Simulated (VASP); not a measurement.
# Be4TeSe3 (P-43m) in VASP: a series of runs

The runs below take Be4TeSe3 through single point, relaxation of cell and atoms, with PBE.

Everything below comes from runs of VASP 6.6.1. Logs are shortened: lines on timing, memory, paths and dates and some standing lists are left out, and cuts for length are marked.

**1. The cell of the first run**

Symmetry: P-43m, No. 215, cubic system. Conventional cell: a = 5.303 Å, b = 5.303 Å, c = 5.303 Å, α = 90.00°, β = 90.00°, γ = 90.00°. Within 3.0 Å of Be (site symmetry 3m) lie 3 Se at 2.27 Å and 1 Te at 2.38 Å. Within 3.1 Å of Te (site symmetry -43m) lie 4 Be at 2.38 Å. Within 3.0 Å of Se (site symmetry -42m) lie 4 Be at 2.27 Å.

The cell was generated, and may not be a known phase.

**2. Single point, PBE**

Contents of INCAR:

```
ALGO = Normal
EDIFF = 1E-6
ENCUT = 600
GGA = PE
GGA_COMPAT = False
ISIF = 2
ISMEAR = 0
LASPH = True
LCHARG = False
LREAL = False
LWAVE = False
NBANDS = 26
NELM = 120
PREC = Accurate
SIGMA = 0.1
```

Contents of KPOINTS:

```
k-points
0
Gamma
  4 4 4
```

Contents of POSCAR:

```
Be4TeSe3
1.0
    5.3028147150      0.0000000000      0.0000000000
    0.0000000000      5.3028147150      0.0000000000
    0.0000000000      0.0000000000      5.3028147150
Be Te Se
4 1 3
Direct
    0.2406632443      0.2406632443      0.2406632443
    0.7593367557      0.7593367557      0.2406632443
    0.7593367557      0.2406632443      0.7593367557
    0.2406632443      0.7593367557      0.7593367557
    0.5000000000      0.5000000000      0.5000000000
    0.5000000000      0.0000000000      0.0000000000
    0.0000000000      0.5000000000      0.0000000000
    0.0000000000      0.0000000000      0.5000000000
```

Potentials or basis: VASP PAW PBE potentials, release 64 (Be, Te, Se).

Launch:

```sh
> cat potpaw_PBE.64/Be/POTCAR potpaw_PBE.64/Te/POTCAR potpaw_PBE.64/Se/POTCAR > POTCAR
> mpirun -np 1 vasp_std > vasp.out
```

OUTCAR:

```text
EDIFF = 1E-6
   ENCUT = 600
   GGA = PE
   ISIF = 2
   ISMEAR = 0
   LASPH = True
   LREAL = False
   NELM = 120
   PREC = Accurate

 ion  position               nearest neighbor table
   1  0.241  0.241  0.241-   6 2.27   7 2.27   8 2.27   5 2.38
   2  0.759  0.759  0.241-   6 2.27   7 2.27   8 2.27   5 2.38
   3  0.759  0.241  0.759-   6 2.27   7 2.27   8 2.27   5 2.38
   4  0.241  0.759  0.759-   6 2.27   7 2.27   8 2.27   5 2.38
   5  0.500  0.500  0.500-   1 2.38   2 2.38   3 2.38   4 2.38
   6  0.500  0.000  0.000-   1 2.27   2 2.27   3 2.27   4 2.27
   7  0.000  0.500  0.000-   1 2.27   2 2.27   3 2.27   4 2.27
   8  0.000  0.000  0.500-   1 2.27   2 2.27   3 2.27   4 2.27

  LATTYP: Found a simple cubic cell.
 ALAT       =     5.3028147150

  Lattice vectors:

 A1 = (   5.3028147150,   0.0000000000,   0.0000000000)
 A2 = (   0.0000000000,   5.3028147150,   0.0000000000)
 A3 = (   0.0000000000,   0.0000000000,   5.3028147150)

Analysis of symmetry for initial positions (statically):
=====================================================================
 Subroutine PRICEL returns:
 Original cell was already a primitive cell.

 Routine SETGRP: Setting up the symmetry group for a
 simple cubic supercell.

 Subroutine GETGRP returns: Found 24 space group operations
 (whereof 24 operations were pure point group operations)
 out of a pool of 48 trial point group operations.

The static configuration has the point symmetry T_d .

Analysis of symmetry for dynamics (positions and initial velocities):
=====================================================================
 Subroutine PRICEL returns:
 Original cell was already a primitive cell.

 Routine SETGRP: Setting up the symmetry group for a
 simple cubic supercell.

 Subroutine GETGRP returns: Found 24 space group operations
 (whereof 24 operations were pure point group operations)
 out of a pool of 48 trial point group operations.

The dynamic configuration has the point symmetry T_d .

 Subroutine INISYM returns: Found 24 space group operations
 (whereof 24 operations are pure point group operations),
 and found     1 'primitive' translations

----------------------------------------------------------------------------------------

                                     Primitive cell

  volume of cell :     149.1143

  direct lattice vectors                    reciprocal lattice vectors
     5.302814715  0.000000000  0.000000000     0.188579095  0.000000000  0.000000000
     0.000000000  5.302814715  0.000000000     0.000000000  0.188579095  0.000000000
     0.000000000  0.000000000  5.302814715     0.000000000  0.000000000  0.188579095

  length of vectors
     5.302814715  5.302814715  5.302814715     0.188579095  0.188579095  0.188579095

  position of ions in fractional coordinates (direct lattice)
     0.240663244  0.240663244  0.240663244
     0.759336756  0.759336756  0.240663244
     0.759336756  0.240663244  0.759336756
     0.240663244  0.759336756  0.759336756
     0.500000000  0.500000000  0.500000000
     0.500000000  0.000000000  0.000000000
     0.000000000  0.500000000  0.000000000
     0.000000000  0.000000000  0.500000000

  ion indices of the primitive-cell ions
   primitive index   ion index
                 1           1
                 2           2
                 3           3
                 4           4
                 5           5
                 6           6
                 7           7
                 8           8

----------------------------------------------------------------------------------------

 KPOINTS: k-points

Automatic generation of k-mesh.
 Grid dimensions read from file:
 generate k-points for:    4    4    4

 Generating k-lattice:

  Cartesian coordinates                     Fractional coordinates (reciprocal lattice)
     0.047144774  0.000000000  0.000000000     0.250000000  0.000000000  0.000000000
     0.000000000  0.047144774  0.000000000     0.000000000  0.250000000  0.000000000
     0.000000000  0.000000000  0.047144774     0.000000000  0.000000000  0.250000000

  Length of vectors
     0.047144774  0.047144774  0.047144774

  Shift w.r.t. Gamma in fractional coordinates (k-lattice)
     0.000000000  0.000000000  0.000000000

 Subroutine IBZKPT returns following result:
 ===========================================

 Found     10 irreducible k-points:

 Following reciprocal coordinates:
            Coordinates               Weight
  0.000000  0.000000  0.000000      1.000000
  0.250000  0.000000  0.000000      6.000000
  0.500000  0.000000  0.000000      3.000000
  0.250000  0.250000  0.000000     12.000000
  0.500000  0.250000  0.000000     12.000000
  0.500000  0.500000  0.000000      3.000000
  0.250000  0.250000  0.250000      8.000000
  0.500000  0.250000  0.250000     12.000000
  0.500000  0.500000  0.250000      6.000000
  0.500000  0.500000  0.500000      1.000000
   k-points           NKPTS =     10   k-points in BZ     NKDIM =     10   number of bands    NBANDS=     26
   number of dos      NEDOS =    301   number of ions     NIONS =      8
   total plane-waves  NPLWV =  74088
   dimension x,y,z NGX =    42 NGY =   42 NGZ =   42
   dimension x,y,z NGXF=    84 NGYF=   84 NGZF=   84
   ions per type =               4   1   3
   NGX,Y,Z   is equivalent  to a cutoff of  13.17, 13.17, 13.17 a.u.
   NGXF,Y,Z  is equivalent  to a cutoff of  26.33, 26.33, 26.33 a.u.
 SYSTEM =  unknown system
   PREC   = accura    normal or accurate (medium, high low for compatibility)
   ISTART =      0    job   : 0-new  1-cont  2-samecut
   ICHARG =      2    charge: 1-file 2-atom 10-const
   ISPIN  =      1    spin polarized calculation?
   LNONCOLLINEAR =      F non collinear calculations
   LSORBIT =      F    spin-orbit coupling
   LASPH  =      T    aspherical Exc in radial PAW
   ENCUT  =  600.0 eV  44.10 Ry    6.64 a.u.  10.59 10.59 10.59*2*pi/ulx,y,z
   NELM   =    120;   NELMIN=  2; NELMDL= -5     # of ELM steps
   EDIFF  = 0.1E-05   stopping-criterion for ELM
   LREAL  =      F    real-space projection
   EDIFFG = 0.1E-04   stopping-criterion for IOM
   NSW    =      0    number of steps for IOM
   IBRION =     -1    ionic relax: 0-MD 1-quasi-New 2-CG
   NFREE  =      0    steps in history (QN), initial steepest desc. (CG)
   ISIF   =      2    stress and relaxation
   ISYM   =      2    0-nonsym 1-usesym 2-fastsym
   POTIM  = 0.5000    time-step for ionic-motion
   TEBEG  =    0.0;   TEEND  =   0.0 temperature during run
   PSTRESS=    0.0 pullay stress
   NELECT =      32.0000    total number of electrons
   NUPDOWN=      -1.0000    fix difference up-down
   EMIN   =  10.00;   EMAX   =-10.00  energy-range for DOS
   EFERMI =   0.00;   METHOD = LEGACY
   ISMEAR =     0;   SIGMA  =   0.10  broadening in eV -4-tet -1-fermi 0-gaus
   EFERMI_NEDOS =   21; number of points for ismear=-14 and -15
   IALGO  =     38    algorithm
   IMIX   =      4    mixing-type and parameters
     AMIX     =   0.40;   BMIX     =  1.00
     AMIX_MAG =   1.60;   BMIX_MAG =  1.00
  volume/ion in A,a.u.               =      18.64       125.78
  Fermi-wavevector in a.u.,A,eV,Ry     =   0.980133  1.852183 13.070584  0.960661
  Thomas-Fermi vector in A             =   2.111040
   LORBIT       =      0    0 simple, 1 ext, 2 COOP (PROOUT), +10 PAW based schemes
   GGA     = PE    functional components
   LHFCALC =     F    Hartree Fock is set to
   AEXX    =    0.0000 exact exchange contribution
   IVDW    =     0    specifies the selected vdW correction
   LEPSILON=     F    determine dielectric tensor
   LRPA    =     F    only Hartree local field effects (RPA)
 non-spin polarized calculation
 Gauss-broadening in eV      SIGMA  =   0.10
  energy-cutoff  :      600.00
  volume of cell :      149.11
 maximum number of plane-waves:      4995
   NGX = 21   NGY = 21   NGZ = 21

 number of electron      31.9999995 magnetization

 Free energy of the ion-electron system (eV)
  ---------------------------------------------------
  ext. energy  EPLUGINS =         0.00000000
  ---------------------------------------------------
  free energy    TOTEN  =       -33.95296120 eV

  energy without entropy =      -33.95296120  energy(sigma->0) =      -33.95296120

 E-fermi :   4.2457     XC(G=0):  -9.2593

 val. band max:        3.7987786724   @ k =   0.0000   0.0000   0.0000
 cond. band min:       5.8958015147   @ k =   0.0000   0.0000   0.0000
 fundamental gap:      2.0970228423
 Fermi energy:         4.2457494343

 k-point     1 :       0.0000    0.0000    0.0000
  band No.  band energies     occupation
      1      -9.7829      2.00000
      2      -8.4274      2.00000
      3      -8.4274      2.00000
      4      -6.4977      2.00000
      5      -1.2936      2.00000
      6      -1.2936      2.00000
[... 18 lines left out ...]
     25       8.3582      0.00000
     26       8.3582      0.00000

 k-point     2 :       0.2500    0.0000    0.0000
  band No.  band energies     occupation
      1      -9.6157      2.00000
      2      -8.6253      2.00000
      3      -8.4154      2.00000
      4      -6.5997      2.00000
      5      -1.0799      2.00000
      6      -1.0799      2.00000
[... 18 lines left out ...]
     25       9.2888      0.00000
     26       9.2888      0.00000

 k-point     3 :       0.5000    0.0000    0.0000
  band No.  band energies     occupation
      1      -9.2907      2.00000
      2      -8.9899      2.00000
      3      -8.4033      2.00000
      4      -6.6779      2.00000
      5      -0.6951      2.00000
      6      -0.6951      2.00000
[... 166 lines left out ...]
 k-point     9 :       0.5000    0.5000    0.2500
  band No.  band energies     occupation
      1      -8.8340      2.00000
      2      -8.8337      2.00000
      3      -8.8337      2.00000
      4      -6.8169      2.00000
      5      -1.6097      2.00000
      6      -1.3593      2.00000
[... 18 lines left out ...]
     25       9.7157      0.00000
     26       9.7597      0.00000

 k-point    10 :       0.5000    0.5000    0.5000
  band No.  band energies     occupation
      1      -8.8098      2.00000
      2      -8.8098      2.00000
      3      -8.8098      2.00000
      4      -6.7537      2.00000
      5      -2.0081      2.00000
      6      -1.7778      2.00000
[... 18 lines left out ...]
     25       9.2475      0.00000
     26       9.2475      0.00000

------------------------ aborting loop because EDIFF is reached ----------------------------------------

  FORCE on cell =-STRESS in cart. coord.  units (eV):
  Direction    XX          YY          ZZ          XY          YZ          ZX
  --------------------------------------------------------------------------------------
  -------------------------------------------------------------------------------------
  Total        0.2426303      0.2426303      0.2426303      0.0000000      0.0000000      0.0000000
  in kB        2.6069715      2.6069715      2.6069715      0.0000000      0.0000000      0.0000000
  external PRESSURE =       2.6069715 kB  Pullay stress =       0.0000000 kB

 VOLUME and BASIS-vectors are now :
 -----------------------------------------------------------------------------
  energy-cutoff  :      600.00
  volume of cell :      149.11
      direct lattice vectors                 reciprocal lattice vectors
     5.302814715  0.000000000  0.000000000     0.188579095  0.000000000  0.000000000
     0.000000000  5.302814715  0.000000000     0.000000000  0.188579095  0.000000000
     0.000000000  0.000000000  5.302814715     0.000000000  0.000000000  0.188579095

 POSITION                                       TOTAL-FORCE (eV/Angst)
 -----------------------------------------------------------------------------------
      1.27619      1.27619      1.27619        -0.035001     -0.035001     -0.035001
      4.02662      4.02662      1.27619         0.035001      0.035001     -0.035001
      4.02662      1.27619      4.02662         0.035001     -0.035001      0.035001
      1.27619      4.02662      4.02662        -0.035001      0.035001      0.035001
      2.65141      2.65141      2.65141         0.000000      0.000000      0.000000
      2.65141      0.00000      0.00000         0.000000      0.000000      0.000000
      0.00000      2.65141      0.00000         0.000000      0.000000      0.000000
      0.00000      0.00000      2.65141         0.000000      0.000000      0.000000
 -----------------------------------------------------------------------------------
    total drift:                               -0.000000     -0.000000      0.000000

  FREE ENERGIE OF THE ION-ELECTRON SYSTEM (eV)
  ---------------------------------------------------
  free  energy   TOTEN  =       -33.9529611954 eV

  energy  without entropy=      -33.9529611954  energy(sigma->0) =      -33.95296120
```

It used 57 s of CPU time on 1 thread of Intel(R) Xeon(R) Processor (Emerald Rapids) (shared host).

What came out:

```yaml
Free_energy: -33.9530 eV
Pressure: 0.3 GPa
Largest_force: 0.061 eV/Å
Band_gap_on_the_k_mesh: 2.10 eV
```

Forces on the atoms (eV/Å):
```
Be  -0.035 -0.035 -0.035
Be   0.035  0.035 -0.035
Be   0.035 -0.035  0.035
Be  -0.035  0.035  0.035
Te   0.000  0.000  0.000
Se   0.000  0.000  0.000
Se   0.000  0.000  0.000
Se   0.000  0.000  0.000
```

Levels at points of the mesh, in eV from the valence-band top:
| k point | band 13 | band 14 | band 15 | band 16 | band 17 | band 18 | band 19 | band 20 |
| --- | --- | --- | --- | --- | --- | --- | --- | --- |
| (0.00, 0.00, 0.00) | -2.59 | 0.00 | 0.00 | 0.00 | 2.10 | 2.42 | 2.42 | 3.69 |
| (0.50, 0.00, 0.00) | -2.00 | -2.00 | -1.34 | -1.34 | 3.19 | 3.51 | 5.03 | 5.31 |
| (0.50, 0.50, 0.00) | -1.69 | -1.45 | -0.86 | -0.86 | 4.41 | 4.41 | 4.43 | 5.07 |
| (0.50, 0.50, 0.50) | -1.40 | -0.58 | -0.58 | -0.58 | 3.53 | 3.53 | 3.53 | 4.70 |

Caveat: spin-orbit coupling is left out, which moves the levels of the heavy elements.

**3. Single point, PBE**

Contents of INCAR:

```
SYSTEM = Be4TeSe3
PREC = Accurate
ENCUT = 600
EDIFF = 1E-6
ISMEAR = 0
SIGMA = 0.02
LREAL = .FALSE.
LASPH = .TRUE.
NELM = 120
ALGO = Normal
ISIF = 2
LWAVE = .FALSE.
LCHARG = .FALSE.
GGA = PE
NBANDS = 26
GGA_COMPAT = .FALSE.
```

Contents of KPOINTS:

```
Automatic mesh
0
G
  6 6 6
  0 0 0
```

Contents of POSCAR:

```
Be4TeSe3
1.0
    5.3043068391      0.0000000000      0.0000000000
    0.0000000000      5.3043068391      0.0000000000
    0.0000000000      0.0000000000      5.3043068391
Be Te Se
4 1 3
Direct
    0.7402047645      0.2597952355      0.7402047645
    0.2597952355      0.7402047645      0.7402047645
    0.7402047645      0.7402047645      0.2597952355
    0.2597952355      0.2597952355      0.2597952355
    0.0000000000      0.0000000000      0.0000000000
    0.5000000000      0.0000000000      0.5000000000
    0.0000000000      0.5000000000      0.5000000000
    0.5000000000      0.5000000000      0.0000000000
```

Potentials or basis: VASP PAW PBE potentials, release 64 (Be, Te, Se).

Launch:

```sh
> cat potpaw_PBE.64/Be/POTCAR potpaw_PBE.64/Te/POTCAR potpaw_PBE.64/Se/POTCAR > POTCAR
> mpirun -np 1 vasp_std > vasp.out
```

OUTCAR:

```text
SYSTEM = Be4TeSe3
   PREC = Accurate
   ENCUT = 600
   EDIFF = 1E-6
   ISMEAR = 0
   LREAL = .FALSE.
   LASPH = .TRUE.
   NELM = 120
   ISIF = 2
   GGA = PE

 ion  position               nearest neighbor table
   1  0.740  0.260  0.740-   6 2.27   7 2.27   8 2.27   5 2.39
   2  0.260  0.740  0.740-   6 2.27   7 2.27   8 2.27   5 2.39
   3  0.740  0.740  0.260-   6 2.27   7 2.27   8 2.27   5 2.39
   4  0.260  0.260  0.260-   6 2.27   7 2.27   8 2.27   5 2.39
   5  0.000  0.000  0.000-   1 2.39   2 2.39   3 2.39   4 2.39
   6  0.500  0.000  0.500-   1 2.27   2 2.27   3 2.27   4 2.27
   7  0.000  0.500  0.500-   1 2.27   2 2.27   3 2.27   4 2.27
   8  0.500  0.500  0.000-   1 2.27   2 2.27   3 2.27   4 2.27

  LATTYP: Found a simple cubic cell.
[... 783 lines left out ...]
  in kB        1.7750579      1.7750579      1.7750579      0.0000000      0.0000000      0.0000000
  external PRESSURE =       1.7750579 kB  Pullay stress =       0.0000000 kB

 VOLUME and BASIS-vectors are now :
 -----------------------------------------------------------------------------
  energy-cutoff  :      600.00
  volume of cell :      149.24
      direct lattice vectors                 reciprocal lattice vectors
     5.304306839  0.000000000  0.000000000     0.188526047  0.000000000  0.000000000
     0.000000000  5.304306839  0.000000000     0.000000000  0.188526047  0.000000000
     0.000000000  0.000000000  5.304306839     0.000000000  0.000000000  0.188526047

 POSITION                                       TOTAL-FORCE (eV/Angst)
 -----------------------------------------------------------------------------------
      3.92627      1.37803      3.92627        -0.005125      0.005125     -0.005125
      1.37803      3.92627      3.92627         0.005125     -0.005125     -0.005125
      3.92627      3.92627      1.37803        -0.005125     -0.005125      0.005125
      1.37803      1.37803      1.37803         0.005125      0.005125      0.005125
      0.00000      0.00000      0.00000         0.000000     -0.000000     -0.000000
      2.65215      0.00000      2.65215         0.000000     -0.000000     -0.000000
      0.00000      2.65215      2.65215         0.000000     -0.000000     -0.000000
      2.65215      2.65215      0.00000         0.000000     -0.000000     -0.000000
 -----------------------------------------------------------------------------------
    total drift:                                0.000000      0.000000     -0.000000

  FREE ENERGIE OF THE ION-ELECTRON SYSTEM (eV)
  ---------------------------------------------------
  free  energy   TOTEN  =       -33.9559369204 eV

  energy  without entropy=      -33.9559369204  energy(sigma->0) =      -33.95593692
```

Wall time 99 s (1 thread of Intel Xeon (Emerald Rapids), shared host); peak memory 0.31 GiB.

Results:

* Free energy: -33.9559 eV
* Pressure: 0.2 GPa
* Largest force: 0.009 eV/Å
* Band gap on the k mesh: 2.06 eV

Forces in eV/Å, atoms in the order of the input:
```
Be  -0.005  0.005 -0.005
Be   0.005 -0.005 -0.005
Be  -0.005 -0.005  0.005
Be   0.005  0.005  0.005
Te   0.000  0.000  0.000
Se   0.000  0.000  0.000
Se   0.000  0.000  0.000
Se   0.000  0.000  0.000
```

Caveat: spin-orbit coupling is left out, which moves the levels of the heavy elements. A k mesh can miss the band edges.

(Continued in part 2 of 2.)
